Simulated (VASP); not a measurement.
# Sn2Bi3O3 (P4/mmm) in VASP: relaxation of cell and atoms with PBE

Aim: the relaxation of cell and atoms of Sn2Bi3O3 with PBE.

All numbers are computed with VASP 6.6.1; they aren't measurements. Logs are shortened: lines on timing, memory, paths and dates and some standing lists are left out, and cuts for length are marked.

### 1 The cell of the first run

Symmetry: P4/mmm, No. 123, tetragonal system. The conventional cell has a = 5.318 Å, b = 5.318 Å, c = 7.343 Å, α = 90.00°, β = 90.00°, γ = 90.00°. Within 3.1 Å of Sn (site symmetry 4mm) lie 1 Bi at 2.37 Å and 1 Sn at 2.61 Å. Bi (site symmetry 4mm) has 1 O at 1.60 Å within 2.1 Å. Bi (site symmetry 4/mmm) has 2 Sn at 2.37 Å and 4 O at 2.66 Å within 3.1 Å. O (site symmetry mmm) has 6 Bi at 2.66 to 3.37 Å and 4 Sn at 3.56 Å within 3.6 Å. Within 2.1 Å of O (site symmetry 4/mmm) lie 2 Bi at 1.60 Å.

The cell was generated, and may not be a known phase.

### 2 Relaxation of cell and atoms, PBE

Input file INCAR:

```
ALGO = Normal ; EDIFF = 1E-6
EDIFFG = -0.08 ; ENCUT = 600
GGA = PE ; IBRION = 2
ISIF = 3 ; ISMEAR = 0
LASPH = True ; LCHARG = False
LREAL = False ; LWAVE = False
NELM = 80 ; NSW = 36
PREC = Accurate ; SIGMA = 0.2
```

Input file KPOINTS:

```
k-points
0
Gamma
  3 3 2
```

Input file POSCAR:

```
Sn2Bi3O3
1.0
    5.3177953200      0.0000000000      0.0000000000
    0.0000000000      5.3177953200      0.0000000000
    0.0000000000      0.0000000000      7.3433356500
Sn Bi O
2 3 3
Direct
    0.0000000000      0.0000000000      0.1775320400
    0.0000000000      0.0000000000      0.8224679600
    0.5000000000      0.5000000000      0.7822935100
    0.5000000000      0.5000000000      0.2177064900
    0.0000000000      0.0000000000      0.5000000000
    0.0000000000      0.5000000000      0.5000000000
    0.5000000000      0.0000000000      0.5000000000
    0.5000000000      0.5000000000      0.0000000000
```

Potentials or basis: VASP PAW PBE potentials, release 64 (Sn_d, Bi_d, O).

Command:

```bash
$ cat potpaw_PBE.64/Sn_d/POTCAR potpaw_PBE.64/Bi_d/POTCAR potpaw_PBE.64/O/POTCAR > POTCAR
$ mpirun -np 1 vasp_std > vasp.out
```

OUTCAR:

```text
EDIFF = 1E-6
   EDIFFG = -0.08
   ENCUT = 600
   GGA = PE
   IBRION = 2
   ISIF = 3
   ISMEAR = 0
   LASPH = True
   LREAL = False
   NELM = 80
   NSW = 36
   PREC = Accurate

 ion  position               nearest neighbor table
   1  0.000  0.000  0.178-   5 2.37   2 2.61   4 3.77   4 3.77   4 3.77   4 3.77
   2  0.000  0.000  0.822-   5 2.37   1 2.61   3 3.77   3 3.77   3 3.77   3 3.77
   3  0.500  0.500  0.782-   8 1.60   4 3.20   2 3.77   2 3.77   2 3.77   2 3.77
   4  0.500  0.500  0.218-   8 1.60   3 3.20   1 3.77   1 3.77   1 3.77   1 3.77
   5  0.000  0.000  0.500-   1 2.37   2 2.37   6 2.66   7 2.66   6 2.66   7 2.66
   6  0.000  0.500  0.500-   5 2.66   5 2.66
   7  0.500  0.000  0.500-   5 2.66   5 2.66
   8  0.500  0.500  0.000-   3 1.60   4 1.60

  LATTYP: Found a simple tetragonal cell.
 ALAT       =     5.3177953200
 C/A-ratio  =     1.3808985130

  Lattice vectors:

 A1 = (   5.3177953200,   0.0000000000,   0.0000000000)
 A2 = (   0.0000000000,   5.3177953200,   0.0000000000)
 A3 = (   0.0000000000,   0.0000000000,   7.3433356500)

Analysis of symmetry for initial positions (statically):
=====================================================================
 Subroutine PRICEL returns:
 Original cell was already a primitive cell.

 Routine SETGRP: Setting up the symmetry group for a
 simple tetragonal supercell.

 Subroutine GETGRP returns: Found 16 space group operations
 (whereof 16 operations were pure point group operations)
 out of a pool of 16 trial point group operations.

The static configuration has the point symmetry D_4h.

Analysis of symmetry for dynamics (positions and initial velocities):
=====================================================================
 Subroutine PRICEL returns:
 Original cell was already a primitive cell.

 Routine SETGRP: Setting up the symmetry group for a
 simple tetragonal supercell.

 Subroutine GETGRP returns: Found 16 space group operations
 (whereof 16 operations were pure point group operations)
 out of a pool of 16 trial point group operations.

The dynamic configuration has the point symmetry D_4h.

 Subroutine INISYM returns: Found 16 space group operations
 (whereof 16 operations are pure point group operations),
 and found     1 'primitive' translations

----------------------------------------------------------------------------------------

                                     Primitive cell

  volume of cell :     207.6618

  direct lattice vectors                    reciprocal lattice vectors
     5.317795320  0.000000000  0.000000000     0.188047854  0.000000000  0.000000000
     0.000000000  5.317795320  0.000000000     0.000000000  0.188047854  0.000000000
     0.000000000  0.000000000  7.343335650     0.000000000  0.000000000  0.136177896

  length of vectors
     5.317795320  5.317795320  7.343335650     0.188047854  0.188047854  0.136177896

  position of ions in fractional coordinates (direct lattice)
     0.000000000  0.000000000  0.177532040
     0.000000000  0.000000000  0.822467960
     0.500000000  0.500000000  0.782293510
     0.500000000  0.500000000  0.217706490
     0.000000000  0.000000000  0.500000000
     0.000000000  0.500000000  0.500000000
     0.500000000  0.000000000  0.500000000
     0.500000000  0.500000000  0.000000000

  ion indices of the primitive-cell ions
   primitive index   ion index
                 1           1
                 2           2
                 3           3
                 4           4
                 5           5
                 6           6
                 7           7
                 8           8

----------------------------------------------------------------------------------------

 KPOINTS: k-points

Automatic generation of k-mesh.
 Grid dimensions read from file:
 generate k-points for:    3    3    2

 Generating k-lattice:

  Cartesian coordinates                     Fractional coordinates (reciprocal lattice)
     0.062682618  0.000000000  0.000000000     0.333333333  0.000000000  0.000000000
     0.000000000  0.062682618  0.000000000     0.000000000  0.333333333  0.000000000
     0.000000000  0.000000000  0.068088948     0.000000000  0.000000000  0.500000000

  Length of vectors
     0.062682618  0.062682618  0.068088948

  Shift w.r.t. Gamma in fractional coordinates (k-lattice)
     0.000000000  0.000000000  0.000000000

 Subroutine IBZKPT returns following result:
 ===========================================

 Found      6 irreducible k-points:

 Following reciprocal coordinates:
            Coordinates               Weight
  0.000000  0.000000  0.000000      1.000000
  0.333333  0.000000  0.000000      4.000000
  0.333333  0.333333  0.000000      4.000000
  0.000000  0.000000  0.500000      1.000000
  0.333333  0.000000  0.500000      4.000000
  0.333333  0.333333  0.500000      4.000000
   k-points           NKPTS =      6   k-points in BZ     NKDIM =      6   number of bands    NBANDS=     54
   number of dos      NEDOS =    301   number of ions     NIONS =      8
   total plane-waves  NPLWV = 105840
   dimension x,y,z NGX =    42 NGY =   42 NGZ =   60
   dimension x,y,z NGXF=    84 NGYF=   84 NGZF=  120
   ions per type =               2   3   3
   NGX,Y,Z   is equivalent  to a cutoff of  13.13, 13.13, 13.58 a.u.
   NGXF,Y,Z  is equivalent  to a cutoff of  26.26, 26.26, 27.17 a.u.
 SYSTEM =  unknown system
   PREC   = accura    normal or accurate (medium, high low for compatibility)
   ISTART =      0    job   : 0-new  1-cont  2-samecut
   ICHARG =      2    charge: 1-file 2-atom 10-const
   ISPIN  =      1    spin polarized calculation?
   LNONCOLLINEAR =      F non collinear calculations
   LSORBIT =      F    spin-orbit coupling
   LASPH  =      T    aspherical Exc in radial PAW
   ENCUT  =  600.0 eV  44.10 Ry    6.64 a.u.  10.62 10.62 14.67*2*pi/ulx,y,z
   NELM   =     80;   NELMIN=  2; NELMDL= -5     # of ELM steps
   EDIFF  = 0.1E-05   stopping-criterion for ELM
   LREAL  =      F    real-space projection
   EDIFFG = -.8E-01   stopping-criterion for IOM
   NSW    =     36    number of steps for IOM
   IBRION =      2    ionic relax: 0-MD 1-quasi-New 2-CG
   NFREE  =      1    steps in history (QN), initial steepest desc. (CG)
   ISIF   =      3    stress and relaxation
   ISYM   =      2    0-nonsym 1-usesym 2-fastsym
   POTIM  = 0.5000    time-step for ionic-motion
   TEBEG  =    0.0;   TEEND  =   0.0 temperature during run
   PSTRESS=    0.0 pullay stress
   NELECT =      91.0000    total number of electrons
   NUPDOWN=      -1.0000    fix difference up-down
   EMIN   =  10.00;   EMAX   =-10.00  energy-range for DOS
   EFERMI =   0.00;   METHOD = LEGACY
   ISMEAR =     0;   SIGMA  =   0.20  broadening in eV -4-tet -1-fermi 0-gaus
   EFERMI_NEDOS =   21; number of points for ismear=-14 and -15
   IALGO  =     38    algorithm
   IMIX   =      4    mixing-type and parameters
     AMIX     =   0.40;   BMIX     =  1.00
     AMIX_MAG =   1.60;   BMIX_MAG =  1.00
  volume/ion in A,a.u.               =      25.96       175.17
  Fermi-wavevector in a.u.,A,eV,Ry     =   1.243473  2.349824 21.037676  1.546226
  Thomas-Fermi vector in A             =   2.377782
   LORBIT       =      0    0 simple, 1 ext, 2 COOP (PROOUT), +10 PAW based schemes
   GGA     = PE    functional components
   LHFCALC =     F    Hartree Fock is set to
   AEXX    =    0.0000 exact exchange contribution
   IVDW    =     0    specifies the selected vdW correction
   LEPSILON=     F    determine dielectric tensor
   LRPA    =     F    only Hartree local field effects (RPA)
 conjugate gradient relaxation of ions
 non-spin polarized calculation
 Gauss-broadening in eV      SIGMA  =   0.20
  energy-cutoff  :      600.00
  volume of cell :      207.66
 maximum number of plane-waves:      6982
 NGX is ok and might be reduce to    42

--------------------------------------- Ionic step        1  -------------------------------------------

 number of electron      91.0000041 magnetization

 Free energy of the ion-electron system (eV)
  ---------------------------------------------------
  ext. energy  EPLUGINS =         0.00000000
  ---------------------------------------------------
  free energy    TOTEN  =       -21.09773207 eV

  energy without entropy =      -21.01299871  energy(sigma->0) =      -21.05536539

------------------------ aborting loop because EDIFF is reached ----------------------------------------

  FORCE on cell =-STRESS in cart. coord.  units (eV):
  Direction    XX          YY          ZZ          XY          YZ          ZX
  --------------------------------------------------------------------------------------
  -------------------------------------------------------------------------------------
  Total      -12.8347520    -12.8347520    119.7742595      0.0000000     -0.0000000      0.0000000
  in kB      -99.0242247    -99.0242247    924.0967921      0.0000000     -0.0000000      0.0000000
  external PRESSURE =     242.0161143 kB  Pullay stress =       0.0000000 kB
[... 107 lines left out ...]
  FREE ENERGIE OF THE ION-ELECTRON SYSTEM (eV)
  ---------------------------------------------------
  free  energy   TOTEN  =       -28.3028498309 eV

  energy  without entropy=      -28.1710401129  energy(sigma->0) =      -28.23694497

 E-fermi :   4.3438     XC(G=0):  -9.0630

 val. band max:        4.3388204625   @ k =   0.3333   0.3333   0.0000
 cond. band min:       4.3519842918   @ k =   0.0000   0.0000   0.0000
 fundamental gap:      0.0131638293
 Fermi energy:         4.3437937218

 k-point     1 :       0.0000    0.0000    0.0000
  band No.  band energies     occupation
      1     -19.6317      2.00000
      2     -19.4147      2.00000
      3     -19.4147      2.00000
      4     -19.3056      2.00000
      5     -19.2954      2.00000
      6     -19.0306      2.00000
[... 331 lines left out ...]
     53       7.7401      0.00000
     54       7.8636      0.00000

 E-fermi :   5.3694     XC(G=0):  -9.6166

 val. band max:        5.3678707635   @ k =   0.3333   0.3333   0.5000
 cond. band min:       5.3956073498   @ k =   0.3333   0.0000   0.5000
 fundamental gap:      0.0277365863
 Fermi energy:         5.3693651620

 k-point     1 :       0.0000    0.0000    0.0000
  band No.  band energies     occupation
      1     -18.1867      2.00000
      2     -17.9978      2.00000
      3     -17.9978      2.00000
      4     -17.9374      2.00000
      5     -17.8948      2.00000
      6     -17.8175      2.00000
[... 331 lines left out ...]
     53       8.6459      0.00000
     54       9.5568      0.00000

 E-fermi :  10.6794     XC(G=0): -11.6682

 val. band max:       10.5461613643   @ k =   0.0000   0.0000   0.0000
 cond. band min:      10.7173179167   @ k =   0.3333   0.0000   0.5000
 fundamental gap:      0.1711565525
 Fermi energy:        10.6793932972

 k-point     1 :       0.0000    0.0000    0.0000
  band No.  band energies     occupation
      1     -14.3826      2.00000
      2     -13.8367      2.00000
      3     -12.8957      2.00000
      4     -12.8957      2.00000
      5     -12.7972      2.00000
      6     -12.6419      2.00000
[... 331 lines left out ...]
     53      15.6119      0.00000
     54      15.8559      0.00000

[... ionic steps 4 to 21 ...]

--------------------------------------- Ionic step       22  -------------------------------------------

 number of electron      90.9999988 magnetization

------------------------ aborting loop because EDIFF is reached ----------------------------------------

  FORCE on cell =-STRESS in cart. coord.  units (eV):
  Direction    XX          YY          ZZ          XY          YZ          ZX
  --------------------------------------------------------------------------------------
  -------------------------------------------------------------------------------------
  Total        0.6707044      0.6707044      1.0030616      0.0000000      0.0000000      0.0000000
  in kB        6.0213473      6.0213473      9.0051334      0.0000000      0.0000000      0.0000000
  external PRESSURE =       7.0159427 kB  Pullay stress =       0.0000000 kB
[... 69 lines left out ...]
  energy  without entropy=      -36.0763935652  energy(sigma->0) =      -36.13245524

--------------------------------------- Ionic step       24  -------------------------------------------

 number of electron      90.9999996 magnetization

 Free energy of the ion-electron system (eV)
  ---------------------------------------------------
  ext. energy  EPLUGINS =         0.00000000
  ---------------------------------------------------
  free energy    TOTEN  =       -36.18977210 eV

  energy without entropy =      -36.07864087  energy(sigma->0) =      -36.13420649

 E-fermi :   6.1335     XC(G=0): -10.0363

 val. band max:        6.1095737116   @ k =   0.0000   0.0000   0.0000
 cond. band min:       6.2020993525   @ k =   0.3333   0.0000   0.5000
 fundamental gap:      0.0925256409
 Fermi energy:         6.1334600897

 k-point     1 :       0.0000    0.0000    0.0000
  band No.  band energies     occupation
      1     -16.8438      2.00000
      2     -16.7289      2.00000
      3     -16.7150      2.00000
      4     -16.7141      2.00000
      5     -16.6927      2.00000
      6     -16.6902      2.00000
[... 366 lines left out ...]
  FREE ENERGIE OF THE ION-ELECTRON SYSTEM (eV)
  ---------------------------------------------------
  free  energy   TOTEN  =       -36.1897721022 eV

  energy  without entropy=      -36.0786408729  energy(sigma->0) =      -36.13420649

 reached required accuracy - stopping structural energy minimisation
```

Wall time 16 min (1 thread of AMD EPYC 9R45 (Zen 5), shared host); peak memory 0.34 GiB.

What came out:

| Item | Value |
| --- | --- |
| Free energy | -36.1898 eV |
| Relaxed volume | 22.54 Å³/atom |
| Relaxed cell | a = 4.470 Å, b = 4.470 Å, c = 9.024 Å, α = 90.00°, β = 90.00°, γ = 90.00° |
| Space group after relaxing (to 0.1 Å) | P4/mmm (No. 123) |
| Energy gained by relaxing | 1886.5 meV/atom |
| Ionic steps | 24 |
| Pressure after relaxing | 0.0 GPa |
| Largest force after relaxing | 0.075 eV/Å |
| Band gap on the k mesh | zero (an odd number of electrons rules out a gap without spin polarisation) |

Forces on the atoms (eV/Å):
```
Sn   0.000  0.000 -0.043
Sn   0.000  0.000  0.043
Bi   0.000  0.000  0.075
Bi   0.000  0.000 -0.075
Bi   0.000  0.000  0.000
O    0.000  0.000  0.000
O    0.000  0.000  0.000
O    0.000  0.000  0.000
```

Stress tensor (GPa, compression positive):
```
 0.04  0.00  0.00
 0.00  0.04  0.00
 0.00  0.00 -0.17
```

The path:
| step | energy change (eV) | largest force (eV/Å) | pressure (GPa) | volume (Å³) |
| --- | --- | --- | --- | --- |
| 1 | 0.0000 | 27.6651 | 24.20 | 207.66 |
| 2 | -4.9718 | 4.3892 | -8.06 | 304.43 |
| 3 | -7.2051 | 0.9202 | -8.94 | 292.69 |
| 4 | -7.9997 | 0.5192 | -9.22 | 285.68 |
| 5 | -9.7116 | 0.3509 | -9.21 | 259.84 |
| 6 | -10.7900 | 1.1142 | -8.11 | 235.01 |
| 7 | -11.1471 | 1.5361 | -5.89 | 221.65 |
| 8 | -11.1260 | 1.3897 | -4.40 | 217.80 |
| 9 | -11.1511 | 1.5320 | -5.60 | 220.72 |
| 10 | -12.8783 | 1.5464 | -3.56 | 197.31 |
| 11 | -9.8955 | 1.1112 | 39.97 | 132.29 |
| 12 | -13.8784 | 1.4191 | -0.04 | 180.45 |
| 13 | -14.0818 | 1.4536 | 9.06 | 159.72 |
| 14 | -14.2023 | 1.3834 | 4.71 | 167.64 |
| 15 | -14.6493 | 1.1253 | 3.07 | 170.27 |
| 16 | -14.6995 | 1.1772 | 3.06 | 169.76 |
| 17 | -14.9120 | 0.9712 | -1.10 | 180.01 |
| 18 | -14.9192 | 0.9292 | -1.83 | 182.34 |
| 19 | -15.0387 | 0.4162 | -0.64 | 180.35 |
| 20 | -15.0499 | 0.1461 | -0.05 | 179.58 |
| 21 | -15.0851 | 0.0265 | 0.48 | 178.76 |
| 22 | -15.0875 | 0.0576 | 0.70 | 178.46 |
| 23 | -15.0908 | 0.1145 | -0.36 | 181.34 |
| 24 | -15.0920 | 0.0748 | -0.03 | 180.35 |

Final structure:
```
CELL_PARAMETERS angstrom
4.47047 0.00000 0.00000
0.00000 4.47047 0.00000
0.00000 0.00000 9.02397
ATOMIC_POSITIONS crystal
Sn 0.00000 0.00000 0.16294
Sn 0.00000 0.00000 0.83706
Bi 0.50000 0.50000 0.75920
Bi 0.50000 0.50000 0.24080
Bi 0.00000 0.00000 0.50000
O 0.00000 0.50000 0.50000
O 0.50000 0.00000 0.50000
O 0.50000 0.50000 0.00000
```

Caveat: the k points lie up to 0.47 Å⁻¹ apart in the final cell, too coarse for converged energies and pressures of a metal; a cell axis changed by over 15 % at a fixed basis, so the end point is rough; spin-orbit coupling is left out, which moves the levels of the heavy elements; the relaxation stopped at a loose force limit of 0.08 eV/Å, so its end isn't a converged minimum.

The gap in the log of VASP goes by the Fermi energy; the results here count the filled bands.